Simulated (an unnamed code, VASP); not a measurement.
CdP in VASP and in the unnamed code

```xyz
2
Lattice="2.8667 0.0000 0.0000 -1.4334 2.4827 0.0000 0.0000 0.0000 5.4127" Properties=species:S:1:pos:R:3 pbc="T T T"
Cd    1.4334    0.8276    0.0000
P     0.0000    0.0000    2.7063
```

Alike in both runs: functional PBE; k mesh 24 × 24 × 12; occupations gaussian, width 0.1 eV; no spin polarisation.

The unnamed code relaxed the structure, and its values are those at the end. VASP's run is a single point on that final structure, the one shown.

|  | VASP | unnamed code |
| --- | --- | --- |
| version | VASP 6.6.1 | unnamed code |
| potentials or method | VASP PAW PBE potentials, release 64 (Cd, P) | scalar-relativistic, plane waves, PAW |
| plane-wave cutoff (eV) | 520 | 420 |
| valence electrons in the cell | 17 | 25 |

|  | VASP | unnamed code | unnamed code less VASP |
| --- | --- | --- | --- |
| gap on the k mesh at the Fermi level (eV) | none | none | - |
| pressure (GPa) | 0.3 | 0.0 | -0.32 |

A gap of «none» marks a metal or a gap that the smearing closes. VASP's potentials hold 17 valence electrons a cell and the unnamed code's 25, so a difference there can come from the potentials and not from the codes.

Time and hardware:

- unnamed code: 211 s of wall time on 1 thread of an Intel Xeon Platinum 8488C (Sapphire Rapids), started by `dft run input.yaml --threads 1 --pin off --max-ram 2560MiB --backend cpu --events-out ev --progress --plain --runs-dir out`.

Each run was timed once on a shared host, so it is rough. The unnamed code's time covers its whole relaxation, of 10 steps. The unnamed code was a development build. These times show the scale of the cost.
